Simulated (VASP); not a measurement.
# Te (Fm-3m) in VASP: notebook, part 3 of 3

VASP 6.6.1. Earlier steps stand in the parts before.

**6. Electric field gradients, PBE (28.81 Å³/atom)**

This run uses another cell than the first one, of 28.81 Å³/atom.

Input file INCAR:

```
PREC = Accurate ; ENCUT = 520
EDIFF = 1E-8 ; ISMEAR = -1
SIGMA = 0.05 ; LREAL = F
LASPH = T ; NELM = 80
ALGO = Normal ; ISIF = 2
LWAVE = F ; LCHARG = F
GGA = PE ; LEFG = T
NBANDS = 9
```

Input file KPOINTS:

```
regular mesh
0
Gamma
  14 14 14
```

Input file POSCAR:

```
Te
1.0
    0.0000000000      2.4330880857      2.4330880857
    2.4330880857      0.0000000000      2.4330880857
    2.4330880857      2.4330880857      0.0000000000
Te
1
Direct
    0.0000000000      0.0000000000      0.0000000000
```

Potentials or basis: VASP PAW PBE potentials, release 64 (Te).

Launch:

```bash
$ cat potpaw_PBE.64/Te/POTCAR > POTCAR
$ mpirun -np 1 vasp_std > vasp.out
```

OUTCAR:

```text
PREC = Accurate
   ENCUT = 520
   EDIFF = 1E-8
   ISMEAR = -1
   LREAL = F
   LASPH = T
   NELM = 80
   ISIF = 2
   GGA = PE

 ion  position               nearest neighbor table
   1  0.000  0.000  0.000-

  LATTYP: Found a face centered cubic cell.
 ALAT       =     4.8661761714

  Lattice vectors:

 A1 = (   0.0000000000,   2.4330880857,   2.4330880857)
 A2 = (   2.4330880857,   0.0000000000,   2.4330880857)
 A3 = (   2.4330880857,   2.4330880857,   0.0000000000)

Analysis of symmetry for initial positions (statically):
=====================================================================
 Subroutine PRICEL returns:
 Original cell was already a primitive cell.

 Routine SETGRP: Setting up the symmetry group for a
 face centered cubic supercell.

 Subroutine GETGRP returns: Found 48 space group operations
 (whereof 48 operations were pure point group operations)
 out of a pool of 48 trial point group operations.

The static configuration has the point symmetry O_h .

Analysis of symmetry for dynamics (positions and initial velocities):
=====================================================================
 Subroutine PRICEL returns:
 Original cell was already a primitive cell.

 Routine SETGRP: Setting up the symmetry group for a
 face centered cubic supercell.

 Subroutine GETGRP returns: Found 48 space group operations
 (whereof 48 operations were pure point group operations)
 out of a pool of 48 trial point group operations.

The dynamic configuration has the point symmetry O_h .

 Subroutine INISYM returns: Found 48 space group operations
 (whereof 48 operations are pure point group operations),
 and found     1 'primitive' translations

----------------------------------------------------------------------------------------

                                     Primitive cell

  volume of cell :      28.8074

  direct lattice vectors                    reciprocal lattice vectors
     0.000000000  2.433088086  2.433088086    -0.205500164  0.205500164  0.205500164
     2.433088086  0.000000000  2.433088086     0.205500164 -0.205500164  0.205500164
     2.433088086  2.433088086  0.000000000     0.205500164  0.205500164 -0.205500164

  length of vectors
     3.440906169  3.440906169  3.440906169     0.355936725  0.355936725  0.355936725

  position of ions in fractional coordinates (direct lattice)
     0.000000000  0.000000000  0.000000000

  ion indices of the primitive-cell ions
   primitive index   ion index
                 1           1

----------------------------------------------------------------------------------------

 KPOINTS: regular mesh

Automatic generation of k-mesh.
 Grid dimensions read from file:
 generate k-points for:   14   14   14

[... 62 lines left out ...]
   NELM   =     80;   NELMIN=  2; NELMDL= -5     # of ELM steps
   EDIFF  = 0.1E-07   stopping-criterion for ELM
   LREAL  =      F    real-space projection
   EDIFFG = 0.1E-06   stopping-criterion for IOM
   NSW    =      0    number of steps for IOM
   IBRION =     -1    ionic relax: 0-MD 1-quasi-New 2-CG
   NFREE  =      0    steps in history (QN), initial steepest desc. (CG)
   ISIF   =      2    stress and relaxation
   ISYM   =      2    0-nonsym 1-usesym 2-fastsym
   POTIM  = 0.5000    time-step for ionic-motion
   TEBEG  =    0.0;   TEEND  =   0.0 temperature during run
   PSTRESS=    0.0 pullay stress
   NELECT =       6.0000    total number of electrons
   NUPDOWN=      -1.0000    fix difference up-down
   EMIN   =  10.00;   EMAX   =-10.00  energy-range for DOS
   EFERMI =   0.00;   METHOD = LEGACY
   ISMEAR =    -1;   SIGMA  =   0.05  broadening in eV -4-tet -1-fermi 0-gaus
   EFERMI_NEDOS =   21; number of points for ismear=-14 and -15
   IALGO  =     38    algorithm
   IMIX   =      4    mixing-type and parameters
     AMIX     =   0.40;   BMIX     =  1.00
     AMIX_MAG =   1.60;   BMIX_MAG =  1.00
  volume/ion in A,a.u.               =      28.81       194.40
  Fermi-wavevector in a.u.,A,eV,Ry     =   0.970415  1.833818 12.812673  0.941705
  Thomas-Fermi vector in A             =   2.100548
   LORBIT       =      0    0 simple, 1 ext, 2 COOP (PROOUT), +10 PAW based schemes
   GGA     = PE    functional components
   LHFCALC =     F    Hartree Fock is set to
   AEXX    =    0.0000 exact exchange contribution
   IVDW    =     0    specifies the selected vdW correction
   LEPSILON=     F    determine dielectric tensor
   LRPA    =     F    only Hartree local field effects (RPA)
 non-spin polarized calculation
  energy-cutoff  :      520.00
  volume of cell :       28.81
 maximum number of plane-waves:       793
 NGX is ok and might be reduce to    28
   NGX = 13   NGY = 13   NGZ = 13

 number of electron       6.0000000 magnetization

 Free energy of the ion-electron system (eV)
  ---------------------------------------------------
  ext. energy  EPLUGINS =         0.00000000
  ---------------------------------------------------
  free energy    TOTEN  =        -2.72659975 eV

  energy without entropy =       -2.71592155  energy(sigma->0) =       -2.72126065

 E-fermi :   7.6155     XC(G=0): -10.0356

 val. band max:        7.6118838910   @ k =   0.5000   0.1429   0.0000
 cond. band min:       7.6284789754   @ k =   0.3571   0.2143   0.0000
 fundamental gap:      0.0165950844
 Fermi energy:         7.6155202543

 k-point     1 :       0.0000    0.0000    0.0000
  band No.  band energies     occupation
      1      -6.1041      2.00000
      2      10.5672      0.00000
      3      10.5672      0.00000
      4      10.5672      0.00000
      5      17.1068      0.00000
      6      17.1068      0.00000
      7      17.1068      0.00000
      8      17.1935      0.00000
      9      18.2107      0.00000
[... 265 lines left out ...]
 k-point    24 :       0.2857    0.1429    0.0000
  band No.  band energies     occupation
      1      -4.8829      2.00000
      2       5.9784      2.00000
      3       8.7945      0.00000
      4       8.9163      0.00000
      5      14.6129      0.00000
      6      16.0053      0.00000
      7      18.5180      0.00000
      8      19.1947      0.00000
      9      21.7820      0.00000

 [... further k-points ...]
[... 5 lines left out ...]
  --------------------------------------------------------------------------------------
  -------------------------------------------------------------------------------------
  Total       -0.1948920     -0.1948920     -0.1948920      0.0000000      0.0000000      0.0000000
  in kB      -10.8392960    -10.8392960    -10.8392960      0.0000000      0.0000000      0.0000000
  external PRESSURE =     -10.8392960 kB  Pullay stress =       0.0000000 kB

 VOLUME and BASIS-vectors are now :
 -----------------------------------------------------------------------------
  energy-cutoff  :      520.00
  volume of cell :       28.81
      direct lattice vectors                 reciprocal lattice vectors
     0.000000000  2.433088086  2.433088086    -0.205500164  0.205500164  0.205500164
     2.433088086  0.000000000  2.433088086     0.205500164 -0.205500164  0.205500164
     2.433088086  2.433088086  0.000000000     0.205500164  0.205500164 -0.205500164

 POSITION                                       TOTAL-FORCE (eV/Angst)
 -----------------------------------------------------------------------------------
      0.00000      0.00000      0.00000         0.000000     -0.000000      0.000000
 -----------------------------------------------------------------------------------
    total drift:                                0.000000      0.000000      0.000000

  FREE ENERGIE OF THE ION-ELECTRON SYSTEM (eV)
  ---------------------------------------------------
  free  energy   TOTEN  =        -2.7265997514 eV

  energy  without entropy=       -2.7159215511  energy(sigma->0) =       -2.72126065

 Electric field gradients (V/A^2)
---------------------------------------------------------------------
 ion       V_xx      V_yy      V_zz      V_xy      V_xz      V_yz
---------------------------------------------------------------------
   1      -0.000     0.000     0.000     0.000     0.000     0.000
---------------------------------------------------------------------

 Electric field gradients after diagonalization (V/A^2)
 (convention: |V_zz| > |V_xx| > |V_yy|)
----------------------------------------------------------------------
 ion       V_xx      V_yy      V_zz     asymmetry (V_yy - V_xx)/ V_zz
----------------------------------------------------------------------
   1      -0.000    -0.000     0.000       0.000
----------------------------------------------------------------------

           NMR quadrupolar parameters

 Cq : quadrupolar parameter    Cq=e*Q*V_zz/h
 eta: asymmetry parameters     (V_yy - V_xx)/ V_zz
 Q  : nuclear electric quadrupole moment in mb (millibarn)
----------------------------------------------------------------------
 ion       Cq(MHz)       eta       Q (mb)
----------------------------------------------------------------------
   1       0.000       0.000       1.000
----------------------------------------------------------------------
```

Run time: 43 s. Hardware: 1 thread of Intel Xeon 8259CL, shared host; peak memory 0.17 GiB.

Results:

```yaml
Free_energy: -2.7266 eV
Pressure: -1.1 GPa
Band_gap_on_the_k_mesh: zero (bands 3 and 4 overlap by 4.93 eV)
Largest_electric_field_gradient_by_atom: zero within the noise of the run
```

Caveat: spin-orbit coupling is left out, which moves the levels of the heavy elements.

**7. Electric field gradients, PBE (29.94 Å³/atom)**

This run uses another cell than the first one, of 29.94 Å³/atom.

Input file INCAR:

```
ALGO = Normal
EDIFF = 1E-8
ENCUT = 520
GGA = PE
ISIF = 2
ISMEAR = -1
LASPH = T
LCHARG = F
LEFG = T
LREAL = F
LWAVE = F
NBANDS = 9
NELM = 80
PREC = Accurate
SIGMA = 0.05
```

Input file KPOINTS:

```
k-points
0
Gamma
  14 14 14
```

Input file POSCAR:

```
Te
1.0
    0.0000000000      2.4644862337      2.4644862337
    2.4644862337      0.0000000000      2.4644862337
    2.4644862337      2.4644862337      0.0000000000
Te
1
Direct
    0.0000000000      0.0000000000      0.0000000000
```

Potentials or basis: VASP PAW PBE potentials, release 64 (Te).

Launch:

```bash
$ cat potpaw_PBE.64/Te/POTCAR > POTCAR
$ mpirun -np 1 vasp_std > vasp.out
```

OUTCAR:

```text
EDIFF = 1E-8
   ENCUT = 520
   GGA = PE
   ISIF = 2
   ISMEAR = -1
   LASPH = T
   LREAL = F
   NELM = 80
   PREC = Accurate

 ion  position               nearest neighbor table
   1  0.000  0.000  0.000-

  LATTYP: Found a face centered cubic cell.
 ALAT       =     4.9289724674

  Lattice vectors:

 A1 = (   0.0000000000,   2.4644862337,   2.4644862337)
[... 494 lines left out ...]
 -----------------------------------------------------------------------------------
    total drift:                                0.000000      0.000000      0.000000

  FREE ENERGIE OF THE ION-ELECTRON SYSTEM (eV)
  ---------------------------------------------------
  free  energy   TOTEN  =        -2.7129067367 eV

  energy  without entropy=       -2.7019063640  energy(sigma->0) =       -2.70740655

 Electric field gradients (V/A^2)
---------------------------------------------------------------------
 ion       V_xx      V_yy      V_zz      V_xy      V_xz      V_yz
---------------------------------------------------------------------
   1      -0.000    -0.000    -0.000     0.000     0.000     0.000
---------------------------------------------------------------------

 Electric field gradients after diagonalization (V/A^2)
 (convention: |V_zz| > |V_xx| > |V_yy|)
----------------------------------------------------------------------
 ion       V_xx      V_yy      V_zz     asymmetry (V_yy - V_xx)/ V_zz
----------------------------------------------------------------------
   1      -0.000    -0.000     0.000       0.000
----------------------------------------------------------------------

           NMR quadrupolar parameters

 Cq : quadrupolar parameter    Cq=e*Q*V_zz/h
 eta: asymmetry parameters     (V_yy - V_xx)/ V_zz
 Q  : nuclear electric quadrupole moment in mb (millibarn)
----------------------------------------------------------------------
 ion       Cq(MHz)       eta       Q (mb)
----------------------------------------------------------------------
   1       0.000       0.000       1.000
----------------------------------------------------------------------
```

stdout:

```text
POSCAR found type information on POSCAR Te
 POSCAR found :  1 types and       1 ions
 scaLAPACK will be used
 LDA part: xc-table for (Slater+PW92), standard interpolation
 POSCAR, INCAR and KPOINTS ok, starting setup
 FFT: planning ... GRIDC
 FFT: planning ... GRID_SOFT
 FFT: planning ... GRID
 WAVECAR not read
 entering main loop
ion   1
```

Run time: 50 s. Hardware: 1 thread of Intel Xeon 8259CL, shared host; peak memory 0.17 GiB.

What came out:

```yaml
Free_energy: -2.7129 eV
Pressure: -2.7 GPa
Band_gap_on_the_k_mesh: zero (bands 3 and 4 overlap by 4.61 eV)
Largest_electric_field_gradient_by_atom: zero within the noise of the run
```

Caveat: spin-orbit coupling is left out, which moves the levels of the heavy elements.

**8. The runs side by side**

| cell | gap on the mesh (eV) | pressure (GPa) |
| --- | --- | --- |
| a = 3.349 Å, angles 60.0°, 1 atom | none | 3.6 |
| a = 3.395 Å, angles 60.0°, 1 atom | none | 1.0 |
| a = 3.418 Å, angles 60.0°, 1 atom | none | -0.1 |
| a = 3.441 Å, angles 60.0°, 1 atom | none | -1.1 |
| a = 3.485 Å, angles 60.0°, 1 atom | none | -2.7 |

Alike in all rows: task electric field gradients; level PBE; potentials or basis VASP PAW PBE potentials, release 64 (Te); no spin polarisation; k mesh 14 × 14 × 14; cutoff (eV) 520; smearing fermi-dirac 0.05 eV.

Caveats: spin-orbit coupling is left out, which moves the levels of the heavy elements; the cell stands under pressure (at least some runs).

Total energies depend on the potentials used, so only differences within one code and one set of settings carry meaning.
